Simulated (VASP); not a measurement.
# Al5GaN6 (Cmmm) in VASP: a series of runs, part 2 of 2

VASP 6.6.1. The steps go on from the part before.

## Step 4: Single point, PBE

This run uses another cell than the first one, of 8.66 Å³/atom.

INCAR

```
PREC = Accurate
ENCUT = 520
EDIFF = 1E-6
ISMEAR = 0
SIGMA = 0.02
LREAL = False
LASPH = True
NELM = 80
ALGO = Normal
ISIF = 2
LWAVE = False
LCHARG = True
GGA = PE
LELF = True
LVHAR = True
NBANDS = 41
```

KPOINTS

```
regular mesh
0
Gamma
  6 6 6
```

POSCAR

```
Al5GaN6
1.0
    2.0532943413     -6.1623081046      0.0000000000
    2.0532943413      6.1623081046      0.0000000000
    0.0000000000      0.0000000000      4.1053823299
Al Ga N
5 1 6
Direct
    0.3323485033      0.6676514967      0.0000000000
    0.8333317717      0.1666682283      0.5000000000
    0.6676514967      0.3323485033      0.0000000000
    0.1666682283      0.8333317717      0.5000000000
    0.0000000000      0.0000000000      0.0000000000
    0.5000000000      0.5000000000      0.5000000000
    0.6702904474      0.3297095526      0.5000000000
    0.1659295136      0.8340704864      0.0000000000
    0.0000000000      0.0000000000      0.5000000000
    0.5000000000      0.5000000000      0.0000000000
    0.3297095526      0.6702904474      0.5000000000
    0.8340704864      0.1659295136      0.0000000000
```

Started as:

```console
$ cat potpaw_PBE.64/Al/POTCAR potpaw_PBE.64/Ga_d/POTCAR potpaw_PBE.64/N/POTCAR > POTCAR
$ mpirun -np 1 vasp_std > vasp.out
```

It took 2.7 min on 1 thread of AMD EPYC 9R45 (Zen 5), shared host; peak memory 0.34 GiB.

Results (log left out):

| Item | Value |
| --- | --- |
| Free energy | -83.6791 eV |
| Pressure | 0.0 GPa |
| Largest force | 0.027 eV/Å |
| Band gap on the k mesh | 2.77 eV (least direct gap 3.03 eV) |

Forces in eV/Å, atoms in the order of the input:
```
Al   0.000  0.002  0.000
Al   0.000  0.002  0.000
Al   0.000 -0.002  0.000
Al   0.000 -0.002  0.000
Al   0.000  0.000  0.000
Ga   0.000  0.000  0.000
N    0.000 -0.027  0.000
N    0.000  0.002  0.000
N    0.000  0.000  0.000
N    0.000  0.000  0.000
N    0.000  0.027  0.000
N    0.000 -0.002  0.000
```

Levels at points of the mesh, in eV from the valence-band top:
| k point | band 27 | band 28 | band 29 | band 30 | band 31 | band 32 |
| --- | --- | --- | --- | --- | --- | --- |
| (0.00, 0.00, 0.00) | -0.07 | -0.07 | -0.06 | 2.97 | 4.67 | 5.34 |
| (0.50, 0.00, 0.00) | -1.31 | -1.11 | -0.60 | 6.39 | 7.40 | 7.57 |
| (0.50, 0.50, 0.00) | -1.01 | -0.80 | -0.77 | 2.77 | 4.13 | 5.71 |
| (0.00, 0.00, 0.50) | -1.54 | -1.53 | -1.41 | 6.14 | 7.09 | 7.33 |
| (0.50, 0.00, 0.50) | -0.98 | -0.66 | 0.00 | 5.70 | 5.75 | 7.30 |
| (0.50, 0.50, 0.50) | -1.02 | -1.02 | -0.39 | 6.57 | 7.54 | 8.25 |

A k mesh can miss the band edges.

## Step 5: Relaxation of cell and atoms, PBE

INCAR

```
SYSTEM = Al5GaN6
  PREC = Accurate
  ENCUT = 600
  EDIFF = 1E-7
  ISMEAR = 0
  SIGMA = 0.1
  LREAL = .False.
  LASPH = .True.
  NELM = 60
  ALGO = Normal
  ISIF = 3
  LWAVE = .False.
  LCHARG = .False.
  GGA = PE
  IBRION = 2
  NSW = 90
  EDIFFG = -0.04
```

KPOINTS

```
regular mesh
0
Gamma
  4 4 4
  0 0 0
```

POSCAR

```
Al5GaN6
1.0
    2.3631182100     -7.0893546400      0.0000000000
    2.3631182100      7.0893546400      0.0000000000
    0.0000000000      0.0000000000      4.7262364200
Al Ga N
5 1 6
Direct
    0.3333333300      0.6666666700      0.0000000000
    0.8333333300      0.1666666700      0.5000000000
    0.6666666700      0.3333333300      0.0000000000
    0.1666666700      0.8333333300      0.5000000000
    0.0000000000      0.0000000000      0.0000000000
    0.5000000000      0.5000000000      0.5000000000
    0.6666666700      0.3333333300      0.5000000000
    0.1666666700      0.8333333300      0.0000000000
    0.0000000000      0.0000000000      0.5000000000
    0.5000000000      0.5000000000      0.0000000000
    0.3333333300      0.6666666700      0.5000000000
    0.8333333300      0.1666666700      0.0000000000
```

Potentials or basis: VASP PAW PBE potentials, release 64 (Al, Ga_d, N).

Started as:

```console
$ cat potpaw_PBE.64/Al/POTCAR potpaw_PBE.64/Ga_d/POTCAR potpaw_PBE.64/N/POTCAR > POTCAR
$ mpirun -np 1 vasp_std > vasp.out
```

OUTCAR:

```text
SYSTEM = Al5GaN6
   PREC = Accurate
   ENCUT = 600
   EDIFF = 1E-7
   ISMEAR = 0
   LREAL = .False.
   LASPH = .True.
   NELM = 60
   ISIF = 3
   GGA = PE
   IBRION = 2
   NSW = 90
   EDIFFG = -0.04

 ion  position               nearest neighbor table
   1  0.333  0.667  0.000-   8 2.36  11 2.36  12 2.36  11 2.36  12 2.36  10 2.36   4 3.34   3 3.34
                             3 3.34   4 3.34   2 3.34   2 3.34   2 3.34   2 3.34   5 3.34   5 3.34
   2  0.833  0.167  0.500-   7 2.36  11 2.36  12 2.36  12 2.36  11 2.36   9 2.36   3 3.34   4 3.34
                             4 3.34   3 3.34   1 3.34   1 3.34   1 3.34   1 3.34   5 3.34   5 3.34
   3  0.667  0.333  0.000-  12 2.36   8 2.36   7 2.36   7 2.36   8 2.36  10 2.36   2 3.34   1 3.34
                             1 3.34   2 3.34   4 3.34   4 3.34   4 3.34   4 3.34   5 3.34   5 3.34
   4  0.167  0.833  0.500-  11 2.36   8 2.36   7 2.36   8 2.36   7 2.36   9 2.36   1 3.34   2 3.34
                             2 3.34   1 3.34   3 3.34   3 3.34   3 3.34   3 3.34   5 3.34   5 3.34
   5  0.000  0.000  0.000-   9 2.36  10 2.36   9 2.36  10 2.36   8 2.36  12 2.36   2 3.34   4 3.34
                             2 3.34   4 3.34   3 3.34   3 3.34   1 3.34   1 3.34
   6  0.500  0.500  0.500-
   7  0.667  0.333  0.500-   2 2.36   3 2.36   4 2.36   3 2.36   4 2.36
   8  0.167  0.833  0.000-   1 2.36   3 2.36   4 2.36   4 2.36   3 2.36   5 2.36
   9  0.000  0.000  0.500-   5 2.36   5 2.36   2 2.36   4 2.36
  10  0.500  0.500  0.000-   5 2.36   5 2.36   1 2.36   3 2.36
  11  0.333  0.667  0.500-   4 2.36   2 2.36   1 2.36   1 2.36   2 2.36
  12  0.833  0.167  0.000-   3 2.36   2 2.36   1 2.36   2 2.36   1 2.36   5 2.36

  LATTYP: Found a base centered orthorhombic cell.
 ALAT       =     4.7262364200
 B/A-ratio  =     3.0000000042
 C/A-ratio  =     1.0000000000

  Lattice vectors:

 A1 = (   2.3631182100,  -7.0893546400,   0.0000000000)
 A2 = (   2.3631182100,   7.0893546400,   0.0000000000)
 A3 = (   0.0000000000,   0.0000000000,   4.7262364200)

Analysis of symmetry for initial positions (statically):
=====================================================================
 Subroutine PRICEL returns:
 Original cell was already a primitive cell.

 Routine SETGRP: Setting up the symmetry group for a
 base centered orthorhombic supercell.

 Subroutine GETGRP returns: Found  8 space group operations
[... 162 lines left out ...]
   LEPSILON=     F    determine dielectric tensor
   LRPA    =     F    only Hartree local field effects (RPA)
 conjugate gradient relaxation of ions
 non-spin polarized calculation
 Gauss-broadening in eV      SIGMA  =   0.10
  energy-cutoff  :      600.00
  volume of cell :      158.36
 maximum number of plane-waves:      5308
   NGX = 29   NGY = 29   NGZ = 19

--------------------------------------- Ionic step        1  -------------------------------------------

 number of electron      58.0000000 magnetization

 Free energy of the ion-electron system (eV)
  ---------------------------------------------------
  ext. energy  EPLUGINS =         0.00000000
  ---------------------------------------------------
  free energy    TOTEN  =       -73.30546147 eV

  energy without entropy =      -73.30044368  energy(sigma->0) =      -73.30295257

------------------------ aborting loop because EDIFF is reached ----------------------------------------

  FORCE on cell =-STRESS in cart. coord.  units (eV):
  Direction    XX          YY          ZZ          XY          YZ          ZX
  --------------------------------------------------------------------------------------
  -------------------------------------------------------------------------------------
  Total      -41.3192685    -41.1450700    -41.3542461      0.0000000      0.0000000      0.0000000
  in kB     -418.0474895   -416.2850368   -418.4013752      0.0000000      0.0000000      0.0000000
  external PRESSURE =    -417.5779672 kB  Pullay stress =       0.0000000 kB
[... 33 lines left out ...]
--------------------------------------- Ionic step        2  -------------------------------------------

 number of electron      58.0000001 magnetization

 E-fermi :  11.5367     XC(G=0): -12.9260

 val. band max:       11.0226750556   @ k =   0.5000  -0.0000   0.5000
 cond. band min:      14.8785723653   @ k =   0.5000   0.5000   0.0000
 fundamental gap:      3.8558973098
 Fermi energy:        11.5367295175

 k-point     1 :       0.0000    0.0000    0.0000
  band No.  band energies     occupation
      1      -7.5584      2.00000
      2      -5.0870      2.00000
      3      -4.4759      2.00000
      4      -4.4738      2.00000
      5      -3.2368      2.00000
      6      -2.6466      2.00000
[... 1129 lines left out ...]
--------------------------------------- Ionic step        9  -------------------------------------------

 number of electron      57.9999999 magnetization

 Free energy of the ion-electron system (eV)
  ---------------------------------------------------
  ext. energy  EPLUGINS =         0.00000000
  ---------------------------------------------------
  free energy    TOTEN  =       -83.76151381 eV

  energy without entropy =      -83.76151381  energy(sigma->0) =      -83.76151381

 E-fermi :   9.7417     XC(G=0): -12.3218

 val. band max:        9.2861153193   @ k =   0.5000  -0.0000   0.5000
 cond. band min:      12.0507541590   @ k =   0.5000   0.5000   0.0000
 fundamental gap:      2.7646388398
 Fermi energy:         9.7417387990

 k-point     1 :       0.0000    0.0000    0.0000
  band No.  band energies     occupation
      1      -8.0110      2.00000
      2      -6.0066      2.00000
      3      -5.6571      2.00000
      4      -5.2792      2.00000
      5      -4.4053      2.00000
      6      -4.4025      2.00000
[... 847 lines left out ...]
  FREE ENERGIE OF THE ION-ELECTRON SYSTEM (eV)
  ---------------------------------------------------
  free  energy   TOTEN  =       -83.7615138053 eV

  energy  without entropy=      -83.7615138053  energy(sigma->0) =      -83.76151381

 reached required accuracy - stopping structural energy minimisation
```

It took 13 min on 1 thread of AMD EPYC 9R45 (Zen 5), shared host; peak memory 0.42 GiB.

Results:

| Quantity | Value |
| --- | --- |
| Free energy | -83.7615 eV |
| Relaxed volume | 8.66 Å³/atom |
| Relaxed cell | a = 6.494 Å, b = 6.494 Å, c = 4.106 Å, α = 90.00°, β = 90.00°, γ = 143.14° |
| Space group after relaxing (to 0.1 Å) | Cmmm (No. 65) |
| Energy gained by relaxing | 871.3 meV/atom |
| Ionic steps | 9 |
| Pressure after relaxing | 0.0 GPa |
| Largest force after relaxing | 0.024 eV/Å |
| Band gap on the k mesh | 2.76 eV (least direct gap 3.03 eV) |

Forces on the atoms (eV/Å):
```
Al   0.000  0.009  0.000
Al   0.000 -0.024  0.000
Al   0.000 -0.009  0.000
Al   0.000  0.024  0.000
Al   0.000  0.000  0.000
Ga   0.000  0.000  0.000
N    0.000 -0.003  0.000
N    0.000 -0.006  0.000
N    0.000  0.000  0.000
N    0.000  0.000  0.000
N    0.000  0.003  0.000
N    0.000  0.006  0.000
```

The path:
```tsv
step	energy change (eV)	largest force (eV/Å)	pressure (GPa)	volume (Å³)
1	0.0000	0.4047	-41.76	158.36
2	-9.1250	0.7239	38.89	91.89
3	-10.4335	0.6131	-0.18	103.98
4	-10.4284	0.6201	2.08	103.04
5	-10.4500	0.1205	-1.79	104.65
6	-10.4514	0.1487	-1.06	104.32
7	-10.4557	0.0503	0.20	103.79
8	-10.4558	0.0562	0.08	103.84
9	-10.4561	0.0239	0.01	103.87
```

Final structure:
```yaml
crystal:
  lattice:
    - [2.05314, -6.16134, 0.00000]
    - [2.05314, 6.16134, 0.00000]
    - [0.00000, 0.00000, 4.10563]
  atoms:
    - { symbol: Al, position: [0.33240, 0.66760, 0.00000] }
    - { symbol: Al, position: [0.83320, 0.16680, 0.50000] }
    - { symbol: Al, position: [0.66760, 0.33240, 0.00000] }
    - { symbol: Al, position: [0.16680, 0.83320, 0.50000] }
    - { symbol: Al, position: [0.00000, 0.00000, 0.00000] }
    - { symbol: Ga, position: [0.50000, 0.50000, 0.50000] }
    - { symbol: N, position: [0.67038, 0.32962, 0.50000] }
    - { symbol: N, position: [0.16590, 0.83410, 0.00000] }
    - { symbol: N, position: [0.00000, 0.00000, 0.50000] }
    - { symbol: N, position: [0.50000, 0.50000, 0.00000] }
    - { symbol: N, position: [0.32962, 0.67038, 0.50000] }
    - { symbol: N, position: [0.83410, 0.16590, 0.00000] }
```

Caveat: the volume moved by over 15 % at a fixed basis, so the end points are rough.

## Step 6: Summary

| task | cell | k mesh | cutoff (eV) | smearing | gap on the mesh (eV) | pressure (GPa) | largest force (eV/Å) |
| --- | --- | --- | --- | --- | --- | --- | --- |
| single point | a = 7.473, b = 7.473, c = 4.726 Å, angles 90.0, 90.0, 143.1°, 12 atoms, atomic positions A | 4 × 4 × 4 | 520 | gaussian 0.1 eV | none | -41.6 | 0.40 |
| single point | a = 6.494, b = 6.494, c = 4.106 Å, angles 90.0, 90.0, 143.1°, 12 atoms, atomic positions B | 4 × 4 × 4 | 520 | gaussian 0.1 eV | 2.77 | 0.0 | 0.03 |
| single point | a = 6.495, b = 6.495, c = 4.105 Å, angles 90.0, 90.0, 143.1°, 12 atoms, atomic positions B | 6 × 6 × 6 | 520 | gaussian 0.02 eV | 2.77 | 0.0 | 0.03 |
| relaxation of cell and atoms | relaxed from a = 7.473, b = 7.473, c = 4.726 Å, angles 90.0, 90.0, 143.1°, 12 atoms, atomic positions A | 4 × 4 × 4 | 600 | gaussian 0.1 eV | 2.76 | 0.0 | 0.02 |

Alike in all rows: level PBE; potentials or basis VASP PAW PBE potentials, release 64 (Al, Ga_d, N); no spin polarisation.

Caveats: the cell stands under tension (at least some runs); semilocal functionals underestimate gaps, and a narrow one can read as zero (at least some runs); the volume moved by over 15 % at a fixed basis, so the end points are rough (at least some runs).

Absolute energies hang on the potentials; compare differences alone.

The gap in the log of VASP goes by the Fermi energy; the results here count the filled bands.